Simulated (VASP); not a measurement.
# HfSiO4 (P6/mmm) in VASP: notebook

HfSiO4 is run at these levels: PBE; tasks: single point, relaxation of cell and atoms.

Everything below comes from runs of VASP 6.6.1. Logs are shortened: lines on timing, memory, paths and dates and some standing lists are left out, and cuts for length are marked.

## Step 1: The cell of the first run

The structure is hexagonal, space group P6/mmm (No. 191). The conventional cell has a = 3.612 Å, b = 3.612 Å, c = 5.577 Å, α = 90.00°, β = 90.00°, γ = 120.00°. Hf (site symmetry 6/mmm) has 12 O at 2.43 Å and 2 Si at 2.79 Å within 3.2 Å. Si (site symmetry 6/mmm) has 12 O at 2.59 Å and 2 Hf at 2.79 Å within 3.4 Å. Within 2.8 Å of O (site symmetry 3m) lie 4 O at 2.09 to 2.51 Å and 3 Hf at 2.43 Å and 3 Si at 2.59 Å.

The cell was generated, and may not be a known phase.

## Step 2: Single point, PBE

Input file INCAR:

```
SYSTEM = HfSiO4
ALGO = Normal
EDIFF = 1E-6
ENCUT = 520
GGA = PE
ISIF = 2
ISMEAR = 0
LASPH = .True.
LCHARG = .False.
LREAL = .False.
LWAVE = .False.
NBANDS = 28
NELM = 100
PREC = Accurate
SIGMA = 0.1
```

Input file KPOINTS:

```
k-points
0
Gamma
  12 12 8
  0 0 0
```

Input file POSCAR:

```
HfSiO4
1.0
    3.6124226642      0.0000000000      0.0000000000
   -1.8062113321      3.1284497964      0.0000000000
    0.0000000000      0.0000000000      5.5774969140
Hf Si O
1 1 4
Direct
    0.0000000000      0.0000000000      0.5000000000
    0.0000000000      0.0000000000      0.0000000000
    0.6666666667      0.3333333333      0.2751099738
    0.3333333333      0.6666666667      0.7248900262
    0.3333333333      0.6666666667      0.2751099738
    0.6666666667      0.3333333333      0.7248900262
```

Potentials or basis: VASP PAW PBE potentials, release 64 (Hf_pv, Si, O).

The run is started by

```sh
$ cat potpaw_PBE.64/Hf_pv/POTCAR potpaw_PBE.64/Si/POTCAR potpaw_PBE.64/O/POTCAR > POTCAR
$ mpirun -np 1 vasp_std > vasp.out
```

OUTCAR:

```text
SYSTEM = HfSiO4
   EDIFF = 1E-6
   ENCUT = 520
   GGA = PE
   ISIF = 2
   ISMEAR = 0
   LASPH = .True.
   LREAL = .False.
   NELM = 100
   PREC = Accurate

 ion  position               nearest neighbor table
   1  0.000  0.000  0.500-   3 2.43   4 2.43   5 2.43   6 2.43   4 2.43   5 2.43   3 2.43   6 2.43
                             3 2.43   6 2.43   4 2.43   5 2.43   2 2.79   2 2.79
   2  0.000  0.000  0.000-   1 2.79   1 2.79
   3  0.667  0.333  0.275-   1 2.43   1 2.43   1 2.43
   4  0.333  0.667  0.725-   1 2.43   1 2.43   1 2.43
   5  0.333  0.667  0.275-   1 2.43   1 2.43   1 2.43
   6  0.667  0.333  0.725-   1 2.43   1 2.43   1 2.43

  LATTYP: Found a hexagonal cell.
 ALAT       =     3.6124226642
 C/A-ratio  =     1.5439768356

  Lattice vectors:

 A1 = (   3.6124226642,   0.0000000000,   0.0000000000)
 A2 = (  -1.8062113321,   3.1284497964,   0.0000000000)
 A3 = (   0.0000000000,   0.0000000000,   5.5774969140)

Analysis of symmetry for initial positions (statically):
=====================================================================
 Subroutine PRICEL returns:
 Original cell was already a primitive cell.

 Routine SETGRP: Setting up the symmetry group for a
 hexagonal supercell.

 Subroutine GETGRP returns: Found 24 space group operations
 (whereof 24 operations were pure point group operations)
 out of a pool of 24 trial point group operations.

The static configuration has the point symmetry D_6h.

Analysis of symmetry for dynamics (positions and initial velocities):
=====================================================================
 Subroutine PRICEL returns:
 Original cell was already a primitive cell.

 Routine SETGRP: Setting up the symmetry group for a
 hexagonal supercell.

 Subroutine GETGRP returns: Found 24 space group operations
 (whereof 24 operations were pure point group operations)
 out of a pool of 24 trial point group operations.

The dynamic configuration has the point symmetry D_6h.

 Subroutine INISYM returns: Found 24 space group operations
 (whereof 24 operations are pure point group operations),
 and found     1 'primitive' translations

----------------------------------------------------------------------------------------

                                     Primitive cell

  volume of cell :      63.0329

  direct lattice vectors                    reciprocal lattice vectors
     3.612422664  0.000000000  0.000000000     0.276822535  0.159823565  0.000000000
    -1.806211332  3.128449796  0.000000000     0.000000000  0.319647130  0.000000000
     0.000000000  0.000000000  5.577496914     0.000000000  0.000000000  0.179291897

  length of vectors
     3.612422664  3.612422664  5.577496914     0.319647130  0.319647130  0.179291897

  position of ions in fractional coordinates (direct lattice)
     0.000000000  0.000000000  0.500000000
     0.000000000  0.000000000  0.000000000
     0.666666667  0.333333333  0.275109974
     0.333333333  0.666666667  0.724890026
     0.333333333  0.666666667  0.275109974
     0.666666667  0.333333333  0.724890026

  ion indices of the primitive-cell ions
   primitive index   ion index
                 1           1
                 2           2
                 3           3
                 4           4
                 5           5
                 6           6

----------------------------------------------------------------------------------------

 KPOINTS: k-points

Automatic generation of k-mesh.
 Grid dimensions read from file:
 generate k-points for:   12   12    8

 Generating k-lattice:

  Cartesian coordinates                     Fractional coordinates (reciprocal lattice)
     0.023068545  0.013318630  0.000000000     0.083333333  0.000000000  0.000000000
     0.000000000  0.026637261  0.000000000     0.000000000  0.083333333  0.000000000
     0.000000000  0.000000000  0.022411487     0.000000000  0.000000000  0.125000000

  Length of vectors
     0.026637261  0.026637261  0.022411487

  Shift w.r.t. Gamma in fractional coordinates (k-lattice)
     0.000000000  0.000000000  0.000000000

 Subroutine IBZKPT returns following result:
 ===========================================

 Found     95 irreducible k-points:

 Following reciprocal coordinates:
            Coordinates               Weight
  0.000000  0.000000  0.000000      1.000000
  0.083333 -0.000000  0.000000      6.000000
  0.166667 -0.000000  0.000000      6.000000
  0.250000 -0.000000  0.000000      6.000000
  0.333333  0.000000  0.000000      6.000000
  0.416667  0.000000  0.000000      6.000000
[... 16 lines left out ...]
  0.250000 -0.000000  0.125000     12.000000
  0.333333  0.000000  0.125000     12.000000
 [... further k-points ...]
   k-points           NKPTS =     95   k-points in BZ     NKDIM =     95   number of bands    NBANDS=     28
   number of dos      NEDOS =    301   number of ions     NIONS =      6
   total plane-waves  NPLWV =  32928
   dimension x,y,z NGX =    28 NGY =   28 NGZ =   42
   dimension x,y,z NGXF=    56 NGYF=   56 NGZF=   84
   ions per type =               1   1   4
   NGX,Y,Z   is equivalent  to a cutoff of  12.89, 12.89, 12.52 a.u.
   NGXF,Y,Z  is equivalent  to a cutoff of  25.77, 25.77, 25.04 a.u.
 SYSTEM =  HfSiO4
   PREC   = accura    normal or accurate (medium, high low for compatibility)
   ISTART =      0    job   : 0-new  1-cont  2-samecut
   ICHARG =      2    charge: 1-file 2-atom 10-const
   ISPIN  =      1    spin polarized calculation?
   LNONCOLLINEAR =      F non collinear calculations
   LSORBIT =      F    spin-orbit coupling
   LASPH  =      T    aspherical Exc in radial PAW
   ENCUT  =  520.0 eV  38.22 Ry    6.18 a.u.   6.72  6.72 10.37*2*pi/ulx,y,z
   NELM   =    100;   NELMIN=  2; NELMDL= -5     # of ELM steps
   EDIFF  = 0.1E-05   stopping-criterion for ELM
   LREAL  =      F    real-space projection
   EDIFFG = 0.1E-04   stopping-criterion for IOM
   NSW    =      0    number of steps for IOM
   IBRION =     -1    ionic relax: 0-MD 1-quasi-New 2-CG
   NFREE  =      0    steps in history (QN), initial steepest desc. (CG)
   ISIF   =      2    stress and relaxation
   ISYM   =      2    0-nonsym 1-usesym 2-fastsym
   POTIM  = 0.5000    time-step for ionic-motion
   TEBEG  =    0.0;   TEEND  =   0.0 temperature during run
   PSTRESS=    0.0 pullay stress
   NELECT =      38.0000    total number of electrons
   NUPDOWN=      -1.0000    fix difference up-down
   EMIN   =  10.00;   EMAX   =-10.00  energy-range for DOS
   EFERMI =   0.00;   METHOD = LEGACY
   ISMEAR =     0;   SIGMA  =   0.10  broadening in eV -4-tet -1-fermi 0-gaus
   EFERMI_NEDOS =   21; number of points for ismear=-14 and -15
   IALGO  =     38    algorithm
   IMIX   =      4    mixing-type and parameters
     AMIX     =   0.40;   BMIX     =  1.00
     AMIX_MAG =   1.60;   BMIX_MAG =  1.00
  volume/ion in A,a.u.               =      10.51        70.89
  Fermi-wavevector in a.u.,A,eV,Ry     =   1.382973  2.613440 26.022694  1.912614
  Thomas-Fermi vector in A             =   2.507614
   LORBIT       =      0    0 simple, 1 ext, 2 COOP (PROOUT), +10 PAW based schemes
   GGA     = PE    functional components
   LHFCALC =     F    Hartree Fock is set to
   AEXX    =    0.0000 exact exchange contribution
   IVDW    =     0    specifies the selected vdW correction
   LEPSILON=     F    determine dielectric tensor
   LRPA    =     F    only Hartree local field effects (RPA)
 non-spin polarized calculation
 Gauss-broadening in eV      SIGMA  =   0.10
  energy-cutoff  :      520.00
  volume of cell :       63.03
 maximum number of plane-waves:      1725
 NGX is ok and might be reduce to    28
   NGX = 13   NGY = 13   NGZ = 21

 number of electron      37.9999997 magnetization

 Free energy of the ion-electron system (eV)
  ---------------------------------------------------
  ext. energy  EPLUGINS =         0.00000000
  ---------------------------------------------------
  free energy    TOTEN  =       -38.60169832 eV

  energy without entropy =      -38.58735605  energy(sigma->0) =      -38.59452718

 E-fermi :   5.7646     XC(G=0): -11.8294

 val. band max:        5.7614724785   @ k =   0.3333   0.2500   0.5000
 cond. band min:       5.7746152226   @ k =   0.3333   0.0000   0.0000
 fundamental gap:      0.0131427441
 Fermi energy:         5.7645660933

 k-point     1 :       0.0000    0.0000    0.0000
  band No.  band energies     occupation
      1     -25.7776      2.00000
      2     -25.4227      2.00000
      3     -25.4227      2.00000
      4     -14.4506      2.00000
      5     -13.2293      2.00000
      6      -9.7987      2.00000
[... 20 lines left out ...]
     27      11.5676      0.00000
     28      11.5676      0.00000

 k-point     2 :       0.0833   -0.0000    0.0000
  band No.  band energies     occupation
      1     -25.7735      2.00000
      2     -25.4387      2.00000
      3     -25.4257      2.00000
      4     -14.3744      2.00000
      5     -13.1970      2.00000
      6      -9.9082      2.00000
[... 20 lines left out ...]
     27      11.5045      0.00000
     28      11.5373      0.00000

 k-point     3 :       0.1667   -0.0000    0.0000
  band No.  band energies     occupation
      1     -25.7622      2.00000
      2     -25.4818      2.00000
      3     -25.4339      2.00000
      4     -14.1544      2.00000
      5     -13.1001      2.00000
      6     -10.2064      2.00000
[... 20 lines left out ...]
     27      11.3039      0.00000
     28      11.4479      0.00000

 k-point     4 :       0.2500   -0.0000    0.0000
  band No.  band energies     occupation
      1     -25.7467      2.00000
      2     -25.5396      2.00000
      3     -25.4450      2.00000
      4     -13.8156      2.00000
      5     -12.9401      2.00000
      6     -10.6259      2.00000
[... 578 lines left out ...]
     27      11.3289      0.00000
     28      11.4556      0.00000

 k-point    23 :       0.2500   -0.0000    0.1250
  band No.  band energies     occupation
      1     -25.7470      2.00000
      2     -25.5395      2.00000
      3     -25.4450      2.00000
      4     -13.7934      2.00000
      5     -12.9683      2.00000
      6     -10.6146      2.00000
[... 20 lines left out ...]
     27      11.1090      0.00000
     28      11.3150      0.00000

 k-point    24 :       0.3333    0.0000    0.1250
  band No.  band energies     occupation
      1     -25.7314      2.00000
      2     -25.5962      2.00000
      3     -25.4561      2.00000
      4     -13.3780      2.00000
      5     -12.7525      2.00000
      6     -11.0863      2.00000
[... 20 lines left out ...]
     27      11.0301      0.00000
     28      11.1470      0.00000

 [... further k-points ...]
[... 5 lines left out ...]
  --------------------------------------------------------------------------------------
  -------------------------------------------------------------------------------------
  Total       -0.6452515     -0.6452515     -0.5266201      0.0000000      0.0000000      0.0000000
  in kB      -16.4010821    -16.4010821    -13.3856954      0.0000000      0.0000000      0.0000000
  external PRESSURE =     -15.3959532 kB  Pullay stress =       0.0000000 kB

 VOLUME and BASIS-vectors are now :
 -----------------------------------------------------------------------------
  energy-cutoff  :      520.00
  volume of cell :       63.03
      direct lattice vectors                 reciprocal lattice vectors
     3.612422664  0.000000000  0.000000000     0.276822535  0.159823565  0.000000000
    -1.806211332  3.128449796  0.000000000     0.000000000  0.319647130  0.000000000
     0.000000000  0.000000000  5.577496914     0.000000000  0.000000000  0.179291897

 POSITION                                       TOTAL-FORCE (eV/Angst)
 -----------------------------------------------------------------------------------
      0.00000      0.00000      2.78875        -0.000000     -0.000000     -0.000000
      0.00000      0.00000      0.00000        -0.000000     -0.000000     -0.000000
      1.80621      1.04282      1.53443         0.000000     -0.000000      0.064858
     -0.00000      2.08563      4.04307        -0.000000      0.000000     -0.064858
     -0.00000      2.08563      1.53443        -0.000000      0.000000      0.064858
      1.80621      1.04282      4.04307         0.000000     -0.000000     -0.064858
 -----------------------------------------------------------------------------------
    total drift:                                0.000000      0.000000     -0.000000

  FREE ENERGIE OF THE ION-ELECTRON SYSTEM (eV)
  ---------------------------------------------------
  free  energy   TOTEN  =       -38.6016983186 eV

  energy  without entropy=      -38.5873560505  energy(sigma->0) =      -38.59452718
```

It took 72 s on 1 thread of Intel Xeon 6975P-C (Granite Rapids), shared host; peak memory 0.28 GiB.

What came out:

| Item | Value |
| --- | --- |
| Free energy | -38.6017 eV |
| Pressure | -1.5 GPa |
| Largest force | 0.065 eV/Å |
| Band gap on the k mesh | zero (bands 19 and 20 overlap by 1.67 eV) |

Forces on the atoms (eV/Å):
```
Hf   0.000  0.000  0.000
Si   0.000  0.000  0.000
O    0.000  0.000  0.065
O    0.000  0.000 -0.065
O    0.000  0.000  0.065
O    0.000  0.000 -0.065
```

Caveat: spin-orbit coupling is left out, which moves the levels of the heavy elements.

[end of part 1 of 2]
